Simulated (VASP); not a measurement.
# Ta (an interface model) in VASP: single point with PBE

Aim: the single point of Ta (an interface model) with PBE.

All numbers are computed with VASP 6.6.1; they aren't measurements. Logs are shortened: lines on timing, memory, paths and dates and some standing lists are left out, and cuts for length are marked.

### 1 The cell of the first run

The cell holds layers of an interface, 16 atoms: a = 2.874 Å, b = 4.694 Å, c = 22.165 Å, α = 90.00°, β = 90.00°, γ = 90.00°.

### 2 Single point, PBE

INCAR reads:

```
SYSTEM = Ta
  PREC = Accurate
  ENCUT = 400
  EDIFF = 1E-6
  ISMEAR = 1
  SIGMA = 0.1
  LREAL = .False.
  LASPH = .True.
  NELM = 120
  ALGO = Normal
  ISIF = 2
  LWAVE = .False.
  LCHARG = .False.
  GGA = PE
  NBANDS = 102
  GGA_COMPAT = .False.
```

KPOINTS reads:

```
regular mesh
0
Gamma
  8 5 2
  0 0 0
```

POSCAR reads:

```
Ta
1.0
    2.8742890737      0.0000000000      0.0000000000
    0.0000000000      4.6936944584      0.0000000000
    0.0000000000      0.0000000000     22.1649406664
Ta
16
Direct
   -0.0537573851      0.0000000000      0.0000000000
    0.3361431193      0.5000000000      0.0645168564
    0.6557757572      0.0000000000      0.1257643324
    0.9903774188      0.5000000000      0.1875872001
    0.3333333333      0.0000000000      0.2500000000
    0.6762892478      0.5000000000      0.3124127999
    1.0108909095      0.0000000000      0.3742356676
    0.3305235473      0.5000000000      0.4354831436
    0.7204240518      0.0000000000      0.5000000000
    0.3305235473      0.5000000000      0.5645168564
    1.0108909095      0.0000000000      0.6257643324
    0.6762892478      0.5000000000      0.6875872001
    0.3333333333      0.0000000000      0.7500000000
    0.9903774188      0.5000000000      0.8124127999
    0.6557757572      0.0000000000      0.8742356676
    0.3361431193      0.5000000000      0.9354831436
```

Potentials or basis: VASP PAW PBE potentials, release 64 (Ta_pv).

The run is started by

```sh
> cat potpaw_PBE.64/Ta_pv/POTCAR > POTCAR
> mpirun -np 1 vasp_std > vasp.out
```

OUTCAR:

```text
SYSTEM = Ta
   PREC = Accurate
   ENCUT = 400
   EDIFF = 1E-6
   ISMEAR = 1
   LREAL = .False.
   LASPH = .True.
   NELM = 120
   ISIF = 2
   GGA = PE

 ion  position               nearest neighbor table
   1  0.946  0.000  0.000-   3 2.91  15 2.91   2 2.97  16 2.97   2 2.97  16 2.97   2 3.26  16 3.26
                             2 3.26  16 3.26   3 3.45  15 3.45
   2  0.336  0.500  0.065-  16 2.86   3 2.86   3 2.86   4 2.90   1 2.97   1 2.97   1 3.26   1 3.26
                             4 3.31   3 3.34   3 3.34
   3  0.656  0.000  0.126-   2 2.86   2 2.86   4 2.88   4 2.88   5 2.91   1 2.91   4 3.32   4 3.32
                             2 3.34   2 3.34   5 3.37   1 3.45
   4  0.990  0.500  0.188-   3 2.88   3 2.88   5 2.90   5 2.90   2 2.90   6 2.91   2 3.31   5 3.31
                             5 3.31   3 3.32   3 3.32   6 3.40
   5  0.333  0.000  0.250-   4 2.90   4 2.90   6 2.90   6 2.90   7 2.91   3 2.91   6 3.31   6 3.31
                             4 3.31   4 3.31   3 3.37   7 3.37
   6  0.676  0.500  0.312-   7 2.88   7 2.88   5 2.90   5 2.90   8 2.90   4 2.91   8 3.31   5 3.31
                             5 3.31   7 3.32   7 3.32   4 3.40
   7  0.011  0.000  0.374-   8 2.86   8 2.86   6 2.88   6 2.88   5 2.91   9 2.91   6 3.32   6 3.32
                             8 3.34   8 3.34   5 3.37   9 3.45
   8  0.331  0.500  0.435-  10 2.86   7 2.86   7 2.86   6 2.90   9 2.97   9 2.97   9 3.26   9 3.26
                             6 3.31   7 3.34   7 3.34
   9  0.720  0.000  0.500-   7 2.91  11 2.91  10 2.97   8 2.97   8 2.97  10 2.97   8 3.26  10 3.26
                             8 3.26  10 3.26   7 3.45  11 3.45
  10  0.331  0.500  0.565-   8 2.86  11 2.86  11 2.86  12 2.90   9 2.97   9 2.97   9 3.26   9 3.26
                            12 3.31  11 3.34  11 3.34
  11  0.011  0.000  0.626-  10 2.86  10 2.86  12 2.88  12 2.88  13 2.91   9 2.91  12 3.32  12 3.32
                            10 3.34  10 3.34  13 3.37   9 3.45
  12  0.676  0.500  0.688-  11 2.88  11 2.88  13 2.90  13 2.90  10 2.90  14 2.91  10 3.31  13 3.31
                            13 3.31  11 3.32  11 3.32  14 3.40
  13  0.333  0.000  0.750-  14 2.90  14 2.90  12 2.90  12 2.90  11 2.91  15 2.91  12 3.31  12 3.31
                            14 3.31  14 3.31  15 3.37  11 3.37
  14  0.990  0.500  0.812-  15 2.88  15 2.88  13 2.90  13 2.90  16 2.90  12 2.91  16 3.31  13 3.31
                            13 3.31  15 3.32  15 3.32  12 3.40
  15  0.656  0.000  0.874-  16 2.86  16 2.86  14 2.88  14 2.88  13 2.91   1 2.91  14 3.32  14 3.32
                            16 3.34  16 3.34  13 3.37   1 3.45
  16  0.336  0.500  0.935-   2 2.86  15 2.86  15 2.86  14 2.90   1 2.97   1 2.97   1 3.26   1 3.26
                            14 3.31  15 3.34  15 3.34

  LATTYP: Found a simple orthorhombic cell.
 ALAT       =     2.8742890737
 B/A-ratio  =     1.6329931813
 C/A-ratio  =     7.7114514574

  Lattice vectors:

 A1 = (   2.8742890737,   0.0000000000,   0.0000000000)
 A2 = (   0.0000000000,   4.6936944584,   0.0000000000)
 A3 = (   0.0000000000,   0.0000000000,  22.1649406664)

Analysis of symmetry for initial positions (statically):
=====================================================================
 Subroutine PRICEL returns:
 Original cell was already a primitive cell.

 Routine SETGRP: Setting up the symmetry group for a
 simple orthorhombic supercell.

 Subroutine GETGRP returns: Found  8 space group operations
 (whereof  4 operations were pure point group operations)
 out of a pool of  8 trial point group operations.

The static configuration has the point symmetry C_2v.
 The point group associated with its full space group is D_2h.

Analysis of symmetry for dynamics (positions and initial velocities):
=====================================================================
 Subroutine PRICEL returns:
 Original cell was already a primitive cell.

 Routine SETGRP: Setting up the symmetry group for a
 simple orthorhombic supercell.

 Subroutine GETGRP returns: Found  8 space group operations
 (whereof  4 operations were pure point group operations)
 out of a pool of  8 trial point group operations.

The dynamic configuration has the point symmetry C_2v.
 The point group associated with its full space group is D_2h.

 Subroutine INISYM returns: Found  8 space group operations
 (whereof  4 operations are pure point group operations),
 and found     1 'primitive' translations

----------------------------------------------------------------------------------------

                                     Primitive cell

  volume of cell :     299.0280

  direct lattice vectors                    reciprocal lattice vectors
     2.874289074  0.000000000  0.000000000     0.347912118  0.000000000  0.000000000
     0.000000000  4.693694458  0.000000000     0.000000000  0.213051789  0.000000000
     0.000000000  0.000000000 22.164940666     0.000000000  0.000000000  0.045116295

  length of vectors
     2.874289074  4.693694458 22.164940666     0.347912118  0.213051789  0.045116295

  position of ions in fractional coordinates (direct lattice)
     0.946242615  0.000000000  0.000000000
     0.336143119  0.500000000  0.064516856
     0.655775757  0.000000000  0.125764332
     0.990377419  0.500000000  0.187587200
     0.333333333  0.000000000  0.250000000
     0.676289248  0.500000000  0.312412800
[... 8 lines left out ...]
     0.655775757  0.000000000  0.874235668
     0.336143119  0.500000000  0.935483144

  ion indices of the primitive-cell ions
   primitive index   ion index
                 1           1
                 2           2
                 3           3
                 4           4
                 5           5
                 6           6
[... 8 lines left out ...]
                15          15
                16          16

----------------------------------------------------------------------------------------

 KPOINTS: regular mesh

Automatic generation of k-mesh.
 Grid dimensions read from file:
 generate k-points for:    8    5    2

 Generating k-lattice:

  Cartesian coordinates                     Fractional coordinates (reciprocal lattice)
     0.043489015  0.000000000  0.000000000     0.125000000  0.000000000  0.000000000
     0.000000000  0.042610358  0.000000000     0.000000000  0.200000000  0.000000000
     0.000000000  0.000000000  0.022558147     0.000000000  0.000000000  0.500000000

  Length of vectors
     0.043489015  0.042610358  0.022558147

  Shift w.r.t. Gamma in fractional coordinates (k-lattice)
     0.000000000  0.000000000  0.000000000

 Subroutine IBZKPT returns following result:
 ===========================================

 Found     30 irreducible k-points:

 Following reciprocal coordinates:
            Coordinates               Weight
  0.000000  0.000000  0.000000      1.000000
  0.125000  0.000000  0.000000      2.000000
  0.250000  0.000000  0.000000      2.000000
  0.375000  0.000000  0.000000      2.000000
  0.500000  0.000000  0.000000      1.000000
  0.000000  0.200000  0.000000      2.000000
[... 16 lines left out ...]
  0.250000  0.200000  0.500000      4.000000
  0.375000  0.200000  0.500000      4.000000
 [... further k-points ...]
   k-points           NKPTS =     30   k-points in BZ     NKDIM =     30   number of bands    NBANDS=    102
   number of dos      NEDOS =    301   number of ions     NIONS =     16
   total plane-waves  NPLWV =  96000
   dimension x,y,z NGX =    20 NGY =   32 NGZ =  150
   dimension x,y,z NGXF=    40 NGYF=   64 NGZF=  300
   ions per type =              16
   NGX,Y,Z   is equivalent  to a cutoff of  11.57, 11.33, 11.25 a.u.
   NGXF,Y,Z  is equivalent  to a cutoff of  23.14, 22.67, 22.50 a.u.
 SYSTEM =  Ta
   PREC   = accura    normal or accurate (medium, high low for compatibility)
   ISTART =      0    job   : 0-new  1-cont  2-samecut
   ICHARG =      2    charge: 1-file 2-atom 10-const
   ISPIN  =      1    spin polarized calculation?
   LNONCOLLINEAR =      F non collinear calculations
   LSORBIT =      F    spin-orbit coupling
   LASPH  =      T    aspherical Exc in radial PAW
   ENCUT  =  400.0 eV  29.40 Ry    5.42 a.u.   4.69  7.65 36.15*2*pi/ulx,y,z
   NELM   =    120;   NELMIN=  2; NELMDL= -5     # of ELM steps
   EDIFF  = 0.1E-05   stopping-criterion for ELM
   LREAL  =      F    real-space projection
   EDIFFG = 0.1E-04   stopping-criterion for IOM
   NSW    =      0    number of steps for IOM
   IBRION =     -1    ionic relax: 0-MD 1-quasi-New 2-CG
   NFREE  =      0    steps in history (QN), initial steepest desc. (CG)
   ISIF   =      2    stress and relaxation
   ISYM   =      2    0-nonsym 1-usesym 2-fastsym
   POTIM  = 0.5000    time-step for ionic-motion
   TEBEG  =    0.0;   TEEND  =   0.0 temperature during run
   PSTRESS=    0.0 pullay stress
   NELECT =     176.0000    total number of electrons
   NUPDOWN=      -1.0000    fix difference up-down
   EMIN   =  10.00;   EMAX   =-10.00  energy-range for DOS
   EFERMI =   0.00;   METHOD = LEGACY
   ISMEAR =     1;   SIGMA  =   0.10  broadening in eV -4-tet -1-fermi 0-gaus
   EFERMI_NEDOS =   21; number of points for ismear=-14 and -15
   IALGO  =     38    algorithm
   IMIX   =      4    mixing-type and parameters
     AMIX     =   0.40;   BMIX     =  1.00
     AMIX_MAG =   1.60;   BMIX_MAG =  1.00
  volume/ion in A,a.u.               =      18.69       126.12
  Fermi-wavevector in a.u.,A,eV,Ry     =   1.371961  2.592630 25.609934  1.882277
  Thomas-Fermi vector in A             =   2.497611
   LORBIT       =      0    0 simple, 1 ext, 2 COOP (PROOUT), +10 PAW based schemes
   GGA     = PE    functional components
   LHFCALC =     F    Hartree Fock is set to
   AEXX    =    0.0000 exact exchange contribution
   IVDW    =     0    specifies the selected vdW correction
   LEPSILON=     F    determine dielectric tensor
   LRPA    =     F    only Hartree local field effects (RPA)
 non-spin polarized calculation
 Methfessel and Paxton  Order N= 1 SIGMA  =   0.10
  energy-cutoff  :      400.00
  volume of cell :      299.03
 maximum number of plane-waves:      5474
 NGX is ok and might be reduce to    20
   NGX =  9   NGY = 15   NGZ = 73

 number of electron     176.0000008 magnetization

 Free energy of the ion-electron system (eV)
  ---------------------------------------------------
  ext. energy  EPLUGINS =         0.00000000
  ---------------------------------------------------
  free energy    TOTEN  =      -188.42996213 eV

  energy without entropy =     -188.42863718  energy(sigma->0) =     -188.42952048

 E-fermi :   5.2360     XC(G=0): -12.4274

 val. band max:        5.2332524533   @ k =   0.0000   0.2000   0.0000
 cond. band min:       5.2384496128   @ k =   0.1250   0.4000   0.0000
 fundamental gap:      0.0051971596
 Fermi energy:         5.2359788700

 k-point     1 :       0.0000    0.0000    0.0000
  band No.  band energies     occupation
      1     -29.0614      2.00000
      2     -29.0357      2.00000
      3     -28.9761      2.00000
      4     -28.9319      2.00000
      5     -28.8885      2.00000
      6     -28.8794      2.00000
[... 92 lines left out ...]
     99       6.7960     -0.00000
    100       7.6921      0.00000

 k-point     2 :       0.1250    0.0000    0.0000
  band No.  band energies     occupation
      1     -29.0254      2.00000
      2     -29.0018      2.00000
      3     -28.9420      2.00000
      4     -28.9189      2.00000
      5     -28.8757      2.00000
      6     -28.8664      2.00000
[... 2255 lines left out ...]
     99       7.1533     -0.00000
    100       7.1533     -0.00000

 k-point    24 :       0.3750    0.2000    0.5000
  band No.  band energies     occupation
      1     -28.9737      2.00000
      2     -28.9737      2.00000
      3     -28.9387      2.00000
      4     -28.9387      2.00000
      5     -28.9169      2.00000
      6     -28.9169      2.00000
[... 92 lines left out ...]
     99       8.1075      0.00000
    100       8.1076      0.00000

 [... further k-points ...]

 [bands above 100 left out]

------------------------ aborting loop because EDIFF is reached ----------------------------------------

  FORCE on cell =-STRESS in cart. coord.  units (eV):
  Direction    XX          YY          ZZ          XY          YZ          ZX
  --------------------------------------------------------------------------------------
  -------------------------------------------------------------------------------------
  Total       -4.8546420     -5.3820704     -9.2940635      0.0000000      0.0000000      0.0000000
  in kB      -26.0109346    -28.8368703    -49.7971383      0.0000000      0.0000000      0.0000000
  external PRESSURE =     -34.8816477 kB  Pullay stress =       0.0000000 kB

 VOLUME and BASIS-vectors are now :
 -----------------------------------------------------------------------------
  energy-cutoff  :      400.00
  volume of cell :      299.03
      direct lattice vectors                 reciprocal lattice vectors
     2.874289074  0.000000000  0.000000000     0.347912118  0.000000000  0.000000000
     0.000000000  4.693694458  0.000000000     0.000000000  0.213051789  0.000000000
     0.000000000  0.000000000 22.164940666     0.000000000  0.000000000  0.045116295

 POSITION                                       TOTAL-FORCE (eV/Angst)
 -----------------------------------------------------------------------------------
      2.71977      0.00000      0.00000        -0.004066     -0.000000      0.000000
      0.96617      2.34685      1.43001        -0.008293     -0.000000     -0.004555
      1.88489      0.00000      2.78756         0.006521     -0.000000      0.001771
      2.84663      2.34685      4.15786         0.001729     -0.000000      0.001462
      0.95810      0.00000      5.54124         0.000000     -0.000000      0.000000
      1.94385      2.34685      6.92461        -0.001729      0.000000     -0.001462
[... 8 lines left out ...]
      1.88489      0.00000     19.37738         0.006521     -0.000000     -0.001771
      0.96617      2.34685     20.73493        -0.008293     -0.000000      0.004555
 -----------------------------------------------------------------------------------
    total drift:                               -0.000040      0.000000      0.000004

  FREE ENERGIE OF THE ION-ELECTRON SYSTEM (eV)
  ---------------------------------------------------
  free  energy   TOTEN  =      -188.4299621290 eV

  energy  without entropy=     -188.4286371810  energy(sigma->0) =     -188.42952048
```

Run time: 15 min. Hardware: 1 thread of Intel Xeon Platinum 8259CL at 2.50GHz (Skylake/Cascade Lake), shared host; peak memory 0.54 GiB.

What came out:

- Free energy: -188.4300 eV
- Pressure: -3.5 GPa
- Largest force: 0.009 eV/Å
- Band gap on the k mesh: zero (band 88 reaches 5.49 eV, above the bottom of band 89 at 5.12 eV)

Forces on the atoms (eV/Å):
```
Ta  -0.004  0.000  0.000
Ta  -0.008  0.000 -0.005
Ta   0.007  0.000  0.002
Ta   0.002  0.000  0.001
Ta   0.000  0.000  0.000
Ta  -0.002  0.000 -0.001
Ta  -0.007  0.000 -0.002
Ta   0.008  0.000  0.005
Ta   0.004  0.000  0.000
Ta   0.008  0.000 -0.005
Ta  -0.007  0.000  0.002
Ta  -0.002  0.000  0.001
Ta   0.000  0.000  0.000
Ta   0.002  0.000 -0.001
Ta   0.007  0.000 -0.002
Ta  -0.008  0.000  0.005
```

Caveat: spin-orbit coupling is left out, which moves the levels of the heavy elements.
